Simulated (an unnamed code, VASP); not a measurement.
One calculation of W2N3, two programs

Contents of INCAR:

```
SYSTEM = W2N3
PREC = Accurate
ENCUT = 600
EDIFF = 1E-6
ISMEAR = 0
SIGMA = 0.1
LREAL = .FALSE.
LASPH = .TRUE.
NELM = 100
ALGO = Normal
ISIF = 3
LWAVE = .FALSE.
LCHARG = .FALSE.
GGA = PS
IBRION = 2
NSW = 100
EDIFFG = -0.05
```

KPOINTS

```
Automatic mesh
0
G
  6 6 2
  0 0 0
```

The input POSCAR:

```
W2N3
1.0
    2.9193980729      0.0000000000      0.0000000000
   -1.4596990364      2.5282728948      0.0000000000
    0.0000000000      0.0000000000     15.8354010000
W N
4 6
Direct
    0.6666666700      0.3333333300      0.1571630000
    0.3333333300      0.6666666700      0.8428370000
    0.3333333300      0.6666666700      0.6571630000
    0.6666666700      0.3333333300      0.3428370000
    0.6666666700      0.3333333300      0.9135250000
    0.3333333300      0.6666666700      0.0864750000
    0.3333333300      0.6666666700      0.4135250000
    0.6666666700      0.3333333300      0.5864750000
    0.6666666700      0.3333333300      0.7500000000
    0.3333333300      0.6666666700      0.2500000000
```

Input for the unnamed code:

```yaml
crystal:
  lattice:
    - [2.9193980729, 0.0, 0.0]
    - [-1.4596990364, 2.5282728948, 0.0]
    - [0.0, 0.0, 15.835401]
  atoms:
    - { symbol: W, position: [0.66666667, 0.33333333, 0.157163] }
    - { symbol: W, position: [0.33333333, 0.66666667, 0.842837] }
    - { symbol: W, position: [0.33333333, 0.66666667, 0.657163] }
    - { symbol: W, position: [0.66666667, 0.33333333, 0.342837] }
    - { symbol: "N", position: [0.66666667, 0.33333333, 0.913525] }
    - { symbol: "N", position: [0.33333333, 0.66666667, 0.086475] }
    - { symbol: "N", position: [0.33333333, 0.66666667, 0.413525] }
    - { symbol: "N", position: [0.66666667, 0.33333333, 0.586475] }
    - { symbol: "N", position: [0.66666667, 0.33333333, 0.75] }
    - { symbol: "N", position: [0.33333333, 0.66666667, 0.25] }
basis:
  ecutwfc: 420
kpoints:
  mp_grid: { grid: [6, 6, 2] }
hamiltonian:
  xc: pbesol
scf:
  occupations: { method: gaussian, width: 0.1 }
output:
  forces: true
  stress: true
  eigenvalues: true
relax:
  adjacent_minimum: "off"
  f_tol: 0.05
  max_steps: 80
  cell: { stress_tol: 0.5 }
```

Alike in both runs: task relaxation of cell and atoms; functional PBEsol; k mesh 6 × 6 × 2; occupations gaussian, width 0.1 eV; no spin polarisation.

```csv
,VASP,unnamed code
version,VASP 6.6.1,unnamed code
potentials or method,"VASP PAW PBE potentials, release 64 (W_sv, N)","scalar-relativistic, plane waves, PAW"
plane-wave cutoff (eV),600,420
valence electrons in the cell,86,86
```

```csv
,VASP,unnamed code,unnamed code less VASP
"gap on the k mesh at the Fermi level, each at its own relaxed structure (eV)",none,none,-
relaxed volume (Å³/atom),11.36,11.50,+0.144
relaxed length of the cell vector where the two differ most in proportion (Å),15.738,15.973,+0.2343
```

VASP's potentials were made for PBE, not for PBEsol. A gap of «none» marks a metal or a gap that the smearing closes.

The k mesh is coarse, so the values compare programs but aren't converged. Spin-orbit coupling is off throughout.

How long it took:

|  | unnamed code | VASP |
| --- | --- | --- |
| wall time | 14 s | not given |
| run on | 2 threads | 1 core |
| processor | Intel Xeon at 2.8 GHz (Skylake/Cascade Lake) | Intel Xeon Platinum 8488C (Sapphire Rapids) |
| launch command | `dft run input.yaml --threads 2 --pin off --max-ram 5120MiB --backend cpu --events-out ev --progress --plain --runs-dir out` | `mpirun -np 1 vasp_std > vasp.out` |

Each time is that of a single run on a shared host, so it is rough. The unnamed code's time covers its whole relaxation, of 6 steps. The unnamed code was a development build.
